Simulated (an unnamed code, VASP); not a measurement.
# One calculation of TlCl, two programs

```xyz
2
Lattice="3.8845 0.0000 0.0000 0.0000 3.8845 0.0000 0.0000 0.0000 3.8845" Properties=species:S:1:pos:R:3 pbc="T T T"
Tl    0.0000    0.0000    0.0000
Cl    1.9422    1.9422    1.9422
```

Change from the starting cell: volume scaled by 1.04.

Alike in both runs: task single point; functional PBE; k mesh 8 × 8 × 8; occupations fermi-dirac, width 0.02 eV; no spin polarisation.

```csv
,VASP,unnamed code
version,VASP 6.6.1,unnamed code
potentials or method,"VASP PAW PBE potentials, release 64 (Tl_d, Cl), cutoff 500 eV","all-electron LAPW, scalar-relativistic"
```

|  | VASP | unnamed code | unnamed code less VASP |
| --- | --- | --- | --- |
| gap on the k mesh at the Fermi level (eV) | 2.18 | 2.17 | -0.006 |
| pressure (GPa) | 0.2 | 0.3 | +0.07 |

The unnamed code ran all-electron here, and VASP with PAW potentials.

Spin-orbit coupling is off throughout.

How long it took:

- unnamed code: 4.9 s of wall time on 1 thread (processor not recorded), started by `dft run input.yaml --threads 1 --pin off --max-ram 2048MiB --backend cpu --events-out ev --progress --plain --runs-dir out`.

Each time is that of a single run on a shared host, so it is rough. A run may also have computed things that aren't shown. The unnamed code was a development build. These times show the scale of the cost.
